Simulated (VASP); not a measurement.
# SnO in VASP: a series of runs

Runs on SnO. Level: PBE+D3(BJ). Tasks: single point.

Program: VASP 6.6.1. These are calculated values, not measurements. Logs are shortened: lines on timing, memory, paths and dates and some standing lists are left out, and cuts for length are marked.

## Step 1: The cell of the first run

The cell holds a slab with vacuum, 8 atoms: a = 3.820 Å, b = 3.820 Å, c = 22.226 Å, α = 90.00°, β = 90.00°, γ = 90.00°.

## Step 2: Single point, PBE+D3(BJ) (layers slid over each other)

INCAR

```
SYSTEM = SnO
PREC     = Accurate       ! precision mode
ENCUT    = 520            ! plane-wave cutoff, eV
EDIFF    = 1E-6           ! SCF threshold, eV
ISMEAR   = 0              ! smearing method
SIGMA    = 0.05           ! smearing width, eV
LREAL    = .False.        ! projectors in reciprocal space
LASPH    = .True.         ! aspherical terms in the spheres
NELM     = 120            ! most SCF steps
ALGO     = Normal         ! electronic algorithm
ISIF     = 2              ! what is computed and relaxed
LWAVE    = .False.        ! write WAVECAR
LCHARG   = .True.         ! write CHGCAR
LDIPOL   = .True.       
IDIPOL   = 3            
DIPOL    = 0.5 0.5 0.415
GGA      = PE             ! functional
IVDW     = 12             ! dispersion correction
LELF     = .True.         ! ELF
LVHAR    = .True.       
LVACPOTAV= .True.       
NBANDS   = 50             ! bands
GGA_COMPAT= .False.      
NELMDL   = -8
```

KPOINTS

```
Automatic mesh
0
Gamma
  7 7 1
  0 0 0
```

POSCAR

```
SnO
1.0
    3.8201715376      0.0000000000      0.0000000000
    0.0000000000      3.8201715376      0.0000000000
    0.0000000000      0.0000000000     22.2260699824
Sn O
4 4
Direct
    0.5000000000      0.0000000000      0.2024649434
    0.0000000000      0.5000000000      0.3087831091
    0.3750000000      0.8750000000      0.5202464943
    0.8750000000      0.3750000000      0.6265646600
    0.0000000000      0.0000000000      0.2556240262
    0.5000000000      0.5000000000      0.2556240262
    0.8750000000      0.8750000000      0.5734055772
    0.3750000000      0.3750000000      0.5734055772
```

Potentials or basis: VASP PAW PBE potentials, release 64 (Sn_d, O).

Started as:

```console
$ cat potpaw_PBE.64/Sn_d/POTCAR potpaw_PBE.64/O/POTCAR > POTCAR
$ mpirun -np 1 vasp_std > vasp.out
```

OUTCAR:

```text
SYSTEM = SnO
   PREC = Accurate
   ENCUT = 520
   EDIFF = 1E-6
   ISMEAR = 0
   LREAL = .False.
   LASPH = .True.
   NELM = 120
   ISIF = 2
   GGA = PE
   IVDW = 12
   NELMDL = -8
 IVDW          = 12

 ion  position               nearest neighbor table
   1  0.500  0.000  0.202-   5 2.25   6 2.25   6 2.25   5 2.25   2 3.59   2 3.59   2 3.59   2 3.59

   2  0.000  0.500  0.309-   5 2.25   6 2.25   5 2.25   6 2.25   1 3.59   1 3.59   1 3.59   1 3.59

   3  0.375  0.875  0.520-   7 2.25   8 2.25   8 2.25   7 2.25   4 3.59   4 3.59   4 3.59   4 3.59

   4  0.875  0.375  0.627-   7 2.25   8 2.25   7 2.25   8 2.25   3 3.59   3 3.59   3 3.59   3 3.59

   5  0.000  0.000  0.256-   1 2.25   1 2.25   2 2.25   2 2.25
   6  0.500  0.500  0.256-   1 2.25   1 2.25   2 2.25   2 2.25
   7  0.875  0.875  0.573-   4 2.25   4 2.25   3 2.25   3 2.25
   8  0.375  0.375  0.573-   4 2.25   4 2.25   3 2.25   3 2.25

  LATTYP: Found a simple tetragonal cell.
 ALAT       =     3.8201715376
 C/A-ratio  =     5.8180816656

  Lattice vectors:

 A1 = (   3.8201715376,   0.0000000000,   0.0000000000)
 A2 = (   0.0000000000,   3.8201715376,   0.0000000000)
 A3 = (   0.0000000000,   0.0000000000,  22.2260699824)

Analysis of symmetry for initial positions (statically):
=====================================================================
 Subroutine PRICEL returns:
 Original cell was already a primitive cell.

 Routine SETGRP: Setting up the symmetry group for a
 simple tetragonal supercell.

 Subroutine GETGRP returns: Found  4 space group operations
 (whereof  1 operations were pure point group operations)
 out of a pool of 16 trial point group operations.

The static configuration has the point symmetry C_1 .
 The point group associated with its full space group is C_2h.

Analysis of symmetry for dynamics (positions and initial velocities):
=====================================================================
 Subroutine PRICEL returns:
 Original cell was already a primitive cell.

 Routine SETGRP: Setting up the symmetry group for a
 simple tetragonal supercell.

 Subroutine GETGRP returns: Found  4 space group operations
 (whereof  1 operations were pure point group operations)
 out of a pool of 16 trial point group operations.

The dynamic configuration has the point symmetry C_1 .
 The point group associated with its full space group is C_2h.

 Subroutine INISYM returns: Found  4 space group operations
 (whereof  1 operations are pure point group operations),
 and found     1 'primitive' translations

----------------------------------------------------------------------------------------

                                     Primitive cell

  volume of cell :     324.3608

  direct lattice vectors                    reciprocal lattice vectors
     3.820171538  0.000000000  0.000000000     0.261768350  0.000000000  0.000000000
     0.000000000  3.820171538  0.000000000     0.000000000  0.261768350  0.000000000
     0.000000000  0.000000000 22.226069982     0.000000000  0.000000000  0.044992210

  length of vectors
     3.820171538  3.820171538 22.226069982     0.261768350  0.261768350  0.044992210

  position of ions in fractional coordinates (direct lattice)
     0.500000000  0.000000000  0.202464943
     0.000000000  0.500000000  0.308783109
     0.375000000  0.875000000  0.520246494
     0.875000000  0.375000000  0.626564660
     0.000000000  0.000000000  0.255624026
     0.500000000  0.500000000  0.255624026
     0.875000000  0.875000000  0.573405577
     0.375000000  0.375000000  0.573405577

  ion indices of the primitive-cell ions
   primitive index   ion index
                 1           1
                 2           2
                 3           3
                 4           4
                 5           5
                 6           6
                 7           7
                 8           8

----------------------------------------------------------------------------------------

 KPOINTS: Automatic mesh

Automatic generation of k-mesh.
 Grid dimensions read from file:
 generate k-points for:    7    7    1

 Generating k-lattice:

  Cartesian coordinates                     Fractional coordinates (reciprocal lattice)
     0.037395479  0.000000000  0.000000000     0.142857143  0.000000000  0.000000000
     0.000000000  0.037395479  0.000000000     0.000000000  0.142857143  0.000000000
     0.000000000  0.000000000  0.044992210     0.000000000  0.000000000  1.000000000

  Length of vectors
     0.037395479  0.037395479  0.044992210

  Shift w.r.t. Gamma in fractional coordinates (k-lattice)
     0.000000000  0.000000000  0.000000000

 Subroutine IBZKPT returns following result:
 ===========================================

 Found     16 irreducible k-points:

 Following reciprocal coordinates:
            Coordinates               Weight
  0.000000  0.000000  0.000000      1.000000
  0.142857  0.000000  0.000000      4.000000
  0.285714  0.000000  0.000000      4.000000
  0.428571  0.000000  0.000000      4.000000
  0.142857  0.142857  0.000000      2.000000
 -0.142857  0.142857  0.000000      2.000000
[... 8 lines left out ...]
  0.428571  0.428571  0.000000      2.000000
 -0.428571  0.428571  0.000000      2.000000
   k-points           NKPTS =     16   k-points in BZ     NKDIM =     16   number of bands    NBANDS=     50
   number of dos      NEDOS =    301   number of ions     NIONS =      8
   total plane-waves  NPLWV = 131712
   dimension x,y,z NGX =    28 NGY =   28 NGZ =  168
   dimension x,y,z NGXF=    56 NGYF=   56 NGZF=  336
   ions per type =               4   4
   NGX,Y,Z   is equivalent  to a cutoff of  12.19, 12.19, 12.57 a.u.
   NGXF,Y,Z  is equivalent  to a cutoff of  24.37, 24.37, 25.13 a.u.
 SYSTEM =  SnO
   PREC   = accura    normal or accurate (medium, high low for compatibility)
   ISTART =      0    job   : 0-new  1-cont  2-samecut
   ICHARG =      2    charge: 1-file 2-atom 10-const
   ISPIN  =      1    spin polarized calculation?
   LNONCOLLINEAR =      F non collinear calculations
   LSORBIT =      F    spin-orbit coupling
   LASPH  =      T    aspherical Exc in radial PAW
   ENCUT  =  520.0 eV  38.22 Ry    6.18 a.u.   7.10  7.10 41.33*2*pi/ulx,y,z
   NELM   =    120;   NELMIN=  2; NELMDL= -8     # of ELM steps
   EDIFF  = 0.1E-05   stopping-criterion for ELM
   LREAL  =      F    real-space projection
   EDIFFG = 0.1E-04   stopping-criterion for IOM
   NSW    =      0    number of steps for IOM
   IBRION =     -1    ionic relax: 0-MD 1-quasi-New 2-CG
   NFREE  =      0    steps in history (QN), initial steepest desc. (CG)
   ISIF   =      2    stress and relaxation
   ISYM   =      2    0-nonsym 1-usesym 2-fastsym
   POTIM  = 0.5000    time-step for ionic-motion
   TEBEG  =    0.0;   TEEND  =   0.0 temperature during run
   PSTRESS=    0.0 pullay stress
   NELECT =      80.0000    total number of electrons
   NUPDOWN=      -1.0000    fix difference up-down
   EMIN   =  10.00;   EMAX   =-10.00  energy-range for DOS
   EFERMI =   0.00;   METHOD = LEGACY
   ISMEAR =     0;   SIGMA  =   0.05  broadening in eV -4-tet -1-fermi 0-gaus
   EFERMI_NEDOS =   21; number of points for ismear=-14 and -15
   IALGO  =     38    algorithm
   IMIX   =      4    mixing-type and parameters
     AMIX     =   0.40;   BMIX     =  1.00
     AMIX_MAG =   1.60;   BMIX_MAG =  1.00
  volume/ion in A,a.u.               =      40.55       273.61
  Fermi-wavevector in a.u.,A,eV,Ry     =   1.026665  1.940115 14.341094  1.054041
  Thomas-Fermi vector in A             =   2.160569
   LORBIT       =      0    0 simple, 1 ext, 2 COOP (PROOUT), +10 PAW based schemes
   GGA     = PE    functional components
   LHFCALC =     F    Hartree Fock is set to
   AEXX    =    0.0000 exact exchange contribution
   IVDW    =    12    specifies the selected vdW correction
   LEPSILON=     F    determine dielectric tensor
   LRPA    =     F    only Hartree local field effects (RPA)
 non-spin polarized calculation
 Gauss-broadening in eV      SIGMA  =   0.05
  energy-cutoff  :      520.00
  volume of cell :      324.36
 maximum number of plane-waves:      8769
   NGX = 15   NGY = 15   NGZ = 83

 dipolmoment           0.000000      0.000000      0.000090 electrons x Angstroem

 number of electron      79.9999971 magnetization

 dipolmoment           0.000000      0.000000     -0.000003 electrons x Angstroem

 Free energy of the ion-electron system (eV)
  ---------------------------------------------------
  ext. energy  EPLUGINS =         0.00000000
  ---------------------------------------------------
  free energy    TOTEN  =       -45.17679576 eV

  energy without entropy =      -45.17679576  energy(sigma->0) =      -45.17679576

 E-fermi :  -0.0847     XC(G=0):  -5.3765

 val. band max:       -0.3230280205   @ k =  -0.1429   0.1429   0.0000
 cond. band min:       2.3341439504   @ k =   0.0000   0.0000   0.0000
 fundamental gap:      2.6571719709
 Fermi energy:        -0.0846599750

 k-point     1 :       0.0000    0.0000    0.0000
  band No.  band energies     occupation
      1     -21.0570      2.00000
      2     -21.0570      2.00000
      3     -20.6963      2.00000
      4     -20.6963      2.00000
      5     -20.6582      2.00000
      6     -20.6582      2.00000
[... 42 lines left out ...]
     49       5.1795      0.00000
     50       5.2351      0.00000

 k-point     2 :       0.1429    0.0000    0.0000
  band No.  band energies     occupation
      1     -21.0481      2.00000
      2     -21.0480      2.00000
      3     -20.6970      2.00000
      4     -20.6969      2.00000
      5     -20.6601      2.00000
      6     -20.6600      2.00000
[... 734 lines left out ...]
 k-point    16 :      -0.4286    0.4286    0.0000
  band No.  band energies     occupation
      1     -20.9977      2.00000
      2     -20.9976      2.00000
      3     -20.9838      2.00000
      4     -20.9837      2.00000
      5     -20.6631      2.00000
      6     -20.6631      2.00000
[... 42 lines left out ...]
     49       6.0342      0.00000
     50       6.2647      0.00000

------------------------ aborting loop because EDIFF is reached ----------------------------------------

 Edisp (eV)   -1.20180

 E8    (eV) :    -0.5313

  FORCE on cell =-STRESS in cart. coord.  units (eV):
  Direction    XX          YY          ZZ          XY          YZ          ZX
  --------------------------------------------------------------------------------------
  -------------------------------------------------------------------------------------
  Total       0.13622     0.13622    -0.18283     0.00354     0.03438     0.03438
  in kB       0.67286     0.67286    -0.90310     0.01749     0.16984     0.16984
  external pressure =        0.15 kB  Pullay stress =        0.00 kB

 VOLUME and BASIS-vectors are now :
 -----------------------------------------------------------------------------
  energy-cutoff  :      520.00
  volume of cell :      324.36
      direct lattice vectors                 reciprocal lattice vectors
     3.820171538  0.000000000  0.000000000     0.261768350  0.000000000  0.000000000
     0.000000000  3.820171538  0.000000000     0.000000000  0.261768350  0.000000000
     0.000000000  0.000000000 22.226069982     0.000000000  0.000000000  0.044992210

 POSITION                                       TOTAL-FORCE (eV/Angst)
 -----------------------------------------------------------------------------------
      1.91009      0.00000      4.50000        -0.000709     -0.000709     -0.086013
      0.00000      1.91009      6.86303        -0.001960     -0.001960      0.159914
      1.43256      3.34265     11.56303         0.001960      0.001960     -0.159914
      3.34265      1.43256     13.92607         0.000709      0.000709      0.086013
      0.00000      0.00000      5.68152         0.001389     -0.003996      0.005630
      1.91009      1.91009      5.68152        -0.003996      0.001389      0.005630
      3.34265      3.34265     12.74455         0.003996     -0.001389     -0.005630
      1.43256      1.43256     12.74455        -0.001389      0.003996     -0.005630
 -----------------------------------------------------------------------------------
    total drift:                               -0.000000     -0.000000     -0.000225

  FREE ENERGIE OF THE ION-ELECTRON SYSTEM (eV)
  ---------------------------------------------------
  free  energy   TOTEN  =       -46.3785952994 eV

  energy  without entropy=      -46.3785952994  energy(sigma->0) =      -46.37859530

 vacuum level on the upper side and lower side of the slab         4.925         4.925
```

Run time: 7.7 min. Hardware: 1 thread of Oxide Virtual Turin-like, shared host; peak memory 0.42 GiB.

What came out:

* Free energy: -46.3786 eV
* Largest force: 0.160 eV/Å
* Band gap on the k mesh: 2.66 eV (least direct gap 2.68 eV)
* Dispersion energy per atom: -0.150 eV

Forces on the atoms (eV/Å):
```
Sn  -0.001 -0.001 -0.086
Sn  -0.002 -0.002  0.160
Sn   0.002  0.002 -0.160
Sn   0.001  0.001  0.086
O    0.001 -0.004  0.006
O   -0.004  0.001  0.006
O    0.004 -0.001 -0.006
O   -0.001  0.004 -0.006
```

Levels at points of the mesh, in eV from the valence-band top:
| k point | band 38 | band 39 | band 40 | band 41 | band 42 | band 43 |
| --- | --- | --- | --- | --- | --- | --- |
| (0.00, 0.00, 0.00) | -1.83 | -0.38 | -0.02 | 2.66 | 2.99 | 2.99 |

Caveat: the cell differs from its parent crystal (layers slid over each other); spin-orbit coupling is left out, which moves the levels of the heavy elements.

(Continued in part 2 of 2.)
